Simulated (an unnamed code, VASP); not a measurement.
One calculation of SiO2, two programs

INCAR

```
  ALGO = Normal
  EDIFF = 1E-6
  ENCUT = 520
  GGA = PE
  ISIF = 2
  ISMEAR = -1
  LASPH = T
  LCHARG = F
  LREAL = F
  LWAVE = F
  NBANDS = 44
  NELM = 80
  PREC = Accurate
  SIGMA = 0.05
```

KPOINTS

```
k-points
0
Gamma
  7 7 7
```

POSCAR

```
SiO2
1.0
    0.0000000000      4.7162571100      7.3627753715
    2.3595806657      0.0000000000      7.3627753715
    2.3595806657      4.7162571100      0.0000000000
Si O
4 8
Direct
    0.9367689200      0.9367689200      0.5632310800
    0.6867689200      0.6867689200      0.3132310800
    0.3132310800      0.3132310800      0.6867689200
    0.5632310800      0.5632310800      0.9367689200
    0.0634396000      0.4365604000      0.0634396000
    0.4365604000      0.0634396000      0.4365604000
    0.8134396000      0.1865604000      0.8134396000
    0.1865604000      0.8134396000      0.1865604000
    0.1250000000      0.6250000000      0.6250000000
    0.6250000000      0.6250000000      0.6250000000
    0.6250000000      0.6250000000      0.1250000000
    0.6250000000      0.1250000000      0.6250000000
```

The input input.yaml:

```yaml
crystal:
  lattice:
    - [0.0, 4.71625711, 7.3627753715]
    - [2.3595806657, 0.0, 7.3627753715]
    - [2.3595806657, 4.71625711, 0.0]
  atoms:
    - { symbol: Si, position: [0.93676892, 0.93676892, 0.56323108] }
    - { symbol: Si, position: [0.68676892, 0.68676892, 0.31323108] }
    - { symbol: Si, position: [0.31323108, 0.31323108, 0.68676892] }
    - { symbol: Si, position: [0.56323108, 0.56323108, 0.93676892] }
    - { symbol: O, position: [0.0634396, 0.4365604, 0.0634396] }
    - { symbol: O, position: [0.4365604, 0.0634396, 0.4365604] }
    - { symbol: O, position: [0.8134396, 0.1865604, 0.8134396] }
    - { symbol: O, position: [0.1865604, 0.8134396, 0.1865604] }
    - { symbol: O, position: [0.125, 0.625, 0.625] }
    - { symbol: O, position: [0.625, 0.625, 0.625] }
    - { symbol: O, position: [0.625, 0.625, 0.125] }
    - { symbol: O, position: [0.625, 0.125, 0.625] }
kpoints:
  mp_grid: { grid: [7, 7, 7] }
scf:
  occupations: { method: fermi_dirac, width: 0.05 }
hamiltonian:
  xc: pbe
  pseudopotentials: { kind: all_electron, lapw: { basis_error: 0.001 } }
output:
  forces: true
  stress: true
  eigenvalues: true
  populations: true
```

Alike in both runs: task single point; functional PBE; k mesh 7 × 7 × 7; occupations fermi-dirac, width 0.05 eV; no spin polarisation.

|  | VASP | unnamed code |
| --- | --- | --- |
| version | VASP 6.6.1 | unnamed code |
| potentials or method | VASP PAW PBE potentials, release 64 (Si, O), cutoff 520 eV | all-electron LAPW, scalar-relativistic |

The unnamed code gave:

| Property | Result |
| --- | --- |
| gap on the k mesh at the Fermi level (eV) | 5.78 |
| least direct gap on the mesh (eV) | 5.78 |
| pressure (GPa) | 5.0 |
| traceless stress, the component that is largest in VASP (GPa) | -0.13 |
| rms of the force components (eV/Å) | 0.124 |

Problem. Which values does VASP return?

Solution. gap on the k mesh at the Fermi level (eV): 5.78; least direct gap on the mesh (eV): 5.78; pressure (GPa): 5.1; traceless stress, the component that is largest in VASP (GPa): -0.02; rms of the force components (eV/Å): 0.123.

Atom by atom the forces differ by 0.013 eV/Å (rms over components). The unnamed code ran all-electron here, and VASP with PAW potentials.

Run times:

- unnamed code: 89 s of wall time on 8 threads of an Intel Xeon at 2.7 GHz, started by `dft run input.yaml --threads 8 --pin off --max-ram 24576MiB --backend cpu --events-out ev --progress --plain --runs-dir out`.

Each run was timed once on a host shared with other jobs, which can slow it. A run may also have computed things that aren't shown. The unnamed code was a development build. These times show the scale of the cost.
